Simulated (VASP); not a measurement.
# Ti (P6_3/mmc) in VASP: notebook

Runs on Ti. Level: PBE. Tasks: single point, relaxation of cell and atoms.

Everything below comes from runs of VASP 6.6.1. Logs are shortened: lines on timing, memory, paths and dates and some standing lists are left out, and cuts for length are marked.

## (1) The cell of the first run

Symmetry: P6_3/mmc, No. 194, hexagonal system. The conventional cell has a = 2.939 Å, b = 2.939 Å, c = 4.650 Å, α = 90.00°, β = 90.00°, γ = 120.00°. Within 3.8 Å of Ti (site symmetry -6m2) lie 12 Ti at 2.88 to 2.94 Å.

## (2) Single point, PBE

The input, INCAR:

```
SYSTEM = Ti
PREC = Accurate ; ENCUT = 520
EDIFF = 1E-6 ; ISMEAR = 0
SIGMA = 0.1 ; LREAL = .False.
LASPH = .True. ; NELM = 80
ALGO = Fast ; ISIF = 2
LWAVE = .False. ; LCHARG = .False.
GGA = PE ; NBANDS = 19
```

The input, KPOINTS:

```
Automatic mesh
0
Gamma
  18 18 10
  0 0 0
```

The input, POSCAR:

```
Ti
1.0
    2.9385821062      0.0000000000      0.0000000000
   -1.4692910531      2.5448867551      0.0000000000
    0.0000000000      0.0000000000      4.6504271808
Ti
2
Direct
    0.3333333333      0.6666666667      0.2500000000
    0.6666666667      0.3333333333      0.7500000000
```

Potentials or basis: VASP PAW PBE potentials, release 64 (Ti_sv).

Launch:

```bash
cat potpaw_PBE.64/Ti_sv/POTCAR > POTCAR
mpirun -np 1 vasp_std > vasp.out
```

OUTCAR:

```text
SYSTEM = Ti
   PREC = Accurate
   ENCUT = 520
   EDIFF = 1E-6
   ISMEAR = 0
   LREAL = .False.
   LASPH = .True.
   NELM = 80
   ISIF = 2
   GGA = PE

 ion  position               nearest neighbor table
   1  0.333  0.667  0.250-   2 2.88   2 2.88   2 2.88   2 2.88   2 2.88   2 2.88
   2  0.667  0.333  0.750-   1 2.88   1 2.88   1 2.88   1 2.88   1 2.88   1 2.88

  LATTYP: Found a hexagonal cell.
 ALAT       =     2.9385821062
 C/A-ratio  =     1.5825411756

  Lattice vectors:

 A1 = (   2.9385821062,   0.0000000000,   0.0000000000)
 A2 = (  -1.4692910531,   2.5448867551,   0.0000000000)
 A3 = (   0.0000000000,   0.0000000000,   4.6504271808)

Analysis of symmetry for initial positions (statically):
=====================================================================
 Subroutine PRICEL returns:
 Original cell was already a primitive cell.

 Routine SETGRP: Setting up the symmetry group for a
 hexagonal supercell.

 Subroutine GETGRP returns: Found 24 space group operations
 (whereof 12 operations were pure point group operations)
 out of a pool of 24 trial point group operations.

The static configuration has the point symmetry D_3d.
 The point group associated with its full space group is D_6h.

Analysis of symmetry for dynamics (positions and initial velocities):
=====================================================================
 Subroutine PRICEL returns:
 Original cell was already a primitive cell.

 Routine SETGRP: Setting up the symmetry group for a
 hexagonal supercell.

 Subroutine GETGRP returns: Found 24 space group operations
 (whereof 12 operations were pure point group operations)
 out of a pool of 24 trial point group operations.

The dynamic configuration has the point symmetry D_3d.
 The point group associated with its full space group is D_6h.

 Subroutine INISYM returns: Found 24 space group operations
 (whereof 12 operations are pure point group operations),
 and found     1 'primitive' translations

----------------------------------------------------------------------------------------

                                     Primitive cell

  volume of cell :      34.7776

  direct lattice vectors                    reciprocal lattice vectors
     2.938582106  0.000000000  0.000000000     0.340300173  0.196472397  0.000000000
    -1.469291053  2.544886755  0.000000000     0.000000000  0.392944793  0.000000000
     0.000000000  0.000000000  4.650427181     0.000000000  0.000000000  0.215034009

  length of vectors
     2.938582106  2.938582106  4.650427181     0.392944793  0.392944793  0.215034009

  position of ions in fractional coordinates (direct lattice)
     0.333333333  0.666666667  0.250000000
     0.666666667  0.333333333  0.750000000

  ion indices of the primitive-cell ions
   primitive index   ion index
                 1           1
                 2           2

----------------------------------------------------------------------------------------

 KPOINTS: Automatic mesh

Automatic generation of k-mesh.
 Grid dimensions read from file:
 generate k-points for:   18   18   10

 Generating k-lattice:

  Cartesian coordinates                     Fractional coordinates (reciprocal lattice)
     0.018905565  0.010915133  0.000000000     0.055555556  0.000000000  0.000000000
     0.000000000  0.021830266  0.000000000     0.000000000  0.055555556  0.000000000
     0.000000000  0.000000000  0.021503401     0.000000000  0.000000000  0.100000000

  Length of vectors
     0.021830266  0.021830266  0.021503401

  Shift w.r.t. Gamma in fractional coordinates (k-lattice)
     0.000000000  0.000000000  0.000000000

 Subroutine IBZKPT returns following result:
 ===========================================

 Found    222 irreducible k-points:

 Following reciprocal coordinates:
            Coordinates               Weight
  0.000000  0.000000  0.000000      1.000000
  0.055556  0.000000  0.000000      6.000000
  0.111111  0.000000  0.000000      6.000000
  0.166667  0.000000  0.000000      6.000000
  0.222222  0.000000  0.000000      6.000000
  0.277778  0.000000  0.000000      6.000000
[... 16 lines left out ...]
  0.333333  0.111111  0.000000     12.000000
  0.388889  0.111111  0.000000     12.000000
 [... further k-points ...]
   k-points           NKPTS =    222   k-points in BZ     NKDIM =    222   number of bands    NBANDS=     19
   number of dos      NEDOS =    301   number of ions     NIONS =      2
   total plane-waves  NPLWV =  20736
   dimension x,y,z NGX =    24 NGY =   24 NGZ =   36
   dimension x,y,z NGXF=    48 NGYF=   48 NGZF=   72
   ions per type =               2
   NGX,Y,Z   is equivalent  to a cutoff of  13.58, 13.58, 12.87 a.u.
   NGXF,Y,Z  is equivalent  to a cutoff of  27.16, 27.16, 25.74 a.u.
 SYSTEM =  Ti
   PREC   = accura    normal or accurate (medium, high low for compatibility)
   ISTART =      0    job   : 0-new  1-cont  2-samecut
   ICHARG =      2    charge: 1-file 2-atom 10-const
   ISPIN  =      1    spin polarized calculation?
   LNONCOLLINEAR =      F non collinear calculations
   LSORBIT =      F    spin-orbit coupling
   LASPH  =      T    aspherical Exc in radial PAW
   ENCUT  =  520.0 eV  38.22 Ry    6.18 a.u.   5.46  5.46  8.65*2*pi/ulx,y,z
   NELM   =     80;   NELMIN=  2; NELMDL= -5     # of ELM steps
   EDIFF  = 0.1E-05   stopping-criterion for ELM
   LREAL  =      F    real-space projection
   EDIFFG = 0.1E-04   stopping-criterion for IOM
   NSW    =      0    number of steps for IOM
   IBRION =     -1    ionic relax: 0-MD 1-quasi-New 2-CG
   NFREE  =      0    steps in history (QN), initial steepest desc. (CG)
   ISIF   =      2    stress and relaxation
   ISYM   =      2    0-nonsym 1-usesym 2-fastsym
   POTIM  = 0.5000    time-step for ionic-motion
   TEBEG  =    0.0;   TEEND  =   0.0 temperature during run
   PSTRESS=    0.0 pullay stress
   NELECT =      24.0000    total number of electrons
   NUPDOWN=      -1.0000    fix difference up-down
   EMIN   =  10.00;   EMAX   =-10.00  energy-range for DOS
   EFERMI =   0.00;   METHOD = LEGACY
   ISMEAR =     0;   SIGMA  =   0.10  broadening in eV -4-tet -1-fermi 0-gaus
   EFERMI_NEDOS =   21; number of points for ismear=-14 and -15
   IALGO  =     68    algorithm
   IMIX   =      4    mixing-type and parameters
     AMIX     =   0.40;   BMIX     =  1.00
     AMIX_MAG =   1.60;   BMIX_MAG =  1.00
  volume/ion in A,a.u.               =      17.39       117.35
  Fermi-wavevector in a.u.,A,eV,Ry     =   1.446701  2.733869 28.476240  2.092945
  Thomas-Fermi vector in A             =   2.564740
   LORBIT       =      0    0 simple, 1 ext, 2 COOP (PROOUT), +10 PAW based schemes
   GGA     = PE    functional components
   LHFCALC =     F    Hartree Fock is set to
   AEXX    =    0.0000 exact exchange contribution
   IVDW    =     0    specifies the selected vdW correction
   LEPSILON=     F    determine dielectric tensor
   LRPA    =     F    only Hartree local field effects (RPA)
 non-spin polarized calculation
 RMM-DIIS sequential band-by-band and
 Gauss-broadening in eV      SIGMA  =   0.10
  energy-cutoff  :      520.00
  volume of cell :       34.78
 maximum number of plane-waves:       965
 NGX is ok and might be reduce to    24

 number of electron      24.0000002 magnetization

 Free energy of the ion-electron system (eV)
  ---------------------------------------------------
  ext. energy  EPLUGINS =         0.00000000
  ---------------------------------------------------
  free energy    TOTEN  =       -15.67725641 eV

  energy without entropy =      -15.66783582  energy(sigma->0) =      -15.67254611

 E-fermi :   8.3341     XC(G=0): -11.4923

 val. band max:        8.3247330533   @ k =   0.1667   0.0000   0.1000
 cond. band min:       8.3495647174   @ k =   0.0556   0.0000   0.5000
 fundamental gap:      0.0248316641
 Fermi energy:         8.3340698579

 k-point     1 :       0.0000    0.0000    0.0000
  band No.  band energies     occupation
      1     -48.5410      2.00000
      2     -48.4045      2.00000
      3     -25.1286      2.00000
      4     -24.4869      2.00000
      5     -24.4869      2.00000
      6     -24.4224      2.00000
[... 11 lines left out ...]
     18       9.9396      0.00000
     19      11.4683      0.00000

 k-point     2 :       0.0556    0.0000    0.0000
  band No.  band energies     occupation
      1     -48.5379      2.00000
      2     -48.4033      2.00000
      3     -25.1218      2.00000
      4     -24.5008      2.00000
      5     -24.4916      2.00000
      6     -24.4253      2.00000
[... 11 lines left out ...]
     18       9.8903      0.00000
     19      11.4951      0.00000

 k-point     3 :       0.1111    0.0000    0.0000
  band No.  band energies     occupation
      1     -48.5291      2.00000
      2     -48.4000      2.00000
      3     -25.1019      2.00000
      4     -24.5408      2.00000
      5     -24.5048      2.00000
      6     -24.4420      2.00000
[... 11 lines left out ...]
     18       9.8082      0.00000
     19      11.5623      0.00000

 k-point     4 :       0.1667    0.0000    0.0000
  band No.  band energies     occupation
      1     -48.5153      2.00000
      2     -48.3950      2.00000
      3     -25.0702      2.00000
      4     -24.6025      2.00000
      5     -24.5246      2.00000
      6     -24.5043      2.00000
[... 407 lines left out ...]
     18      11.5634      0.00000
     19      11.7674      0.00000

 k-point    23 :       0.3333    0.1111    0.0000
  band No.  band energies     occupation
      1     -48.4369      2.00000
      2     -48.3790      2.00000
      3     -24.8880      2.00000
      4     -24.8646      2.00000
      5     -24.7837      2.00000
      6     -24.6330      2.00000
[... 11 lines left out ...]
     18      11.7883      0.00000
     19      12.0444      0.00000

 k-point    24 :       0.3889    0.1111    0.0000
  band No.  band energies     occupation
      1     -48.4245      2.00000
      2     -48.3798      2.00000
      3     -24.9263      2.00000
      4     -24.8249      2.00000
      5     -24.8091      2.00000
      6     -24.6516      2.00000
[... 11 lines left out ...]
     18      11.8000      0.00000
     19      12.5308      0.00000

 [... further k-points ...]

------------------------ aborting loop because EDIFF is reached ----------------------------------------

  FORCE on cell =-STRESS in cart. coord.  units (eV):
  Direction    XX          YY          ZZ          XY          YZ          ZX
  --------------------------------------------------------------------------------------
  -------------------------------------------------------------------------------------
  Total       -0.1363006     -0.1363006     -0.1441915      0.0000000      0.0000000      0.0000000
  in kB       -6.2792689     -6.2792689     -6.6427980      0.0000000      0.0000000      0.0000000
  external PRESSURE =      -6.4004453 kB  Pullay stress =       0.0000000 kB

 VOLUME and BASIS-vectors are now :
 -----------------------------------------------------------------------------
  energy-cutoff  :      520.00
  volume of cell :       34.78
      direct lattice vectors                 reciprocal lattice vectors
     2.938582106  0.000000000  0.000000000     0.340300173  0.196472397  0.000000000
    -1.469291053  2.544886755  0.000000000     0.000000000  0.392944793  0.000000000
     0.000000000  0.000000000  4.650427181     0.000000000  0.000000000  0.215034009

 POSITION                                       TOTAL-FORCE (eV/Angst)
 -----------------------------------------------------------------------------------
     -0.00000      1.69659      1.16261        -0.000000     -0.000000      0.000000
      1.46929      0.84830      3.48782         0.000000      0.000000      0.000000
 -----------------------------------------------------------------------------------
    total drift:                                0.000000     -0.000000      0.000000

  FREE ENERGIE OF THE ION-ELECTRON SYSTEM (eV)
  ---------------------------------------------------
  free  energy   TOTEN  =       -15.6772564072 eV

  energy  without entropy=      -15.6678358181  energy(sigma->0) =      -15.67254611
```

Run time: 2.5 min. Hardware: 1 thread of Intel Xeon 6975P-C (Granite Rapids), shared host; peak memory 0.24 GiB.

Results:

```
Free energy            : -15.6773 eV
Pressure               : -0.6 GPa
Band gap on the k mesh : zero (bands 12 and 13 overlap by 1.10 eV)
```

[end of part 1 of 2]

The gap in the log of VASP goes by the Fermi energy; the results here count the filled bands.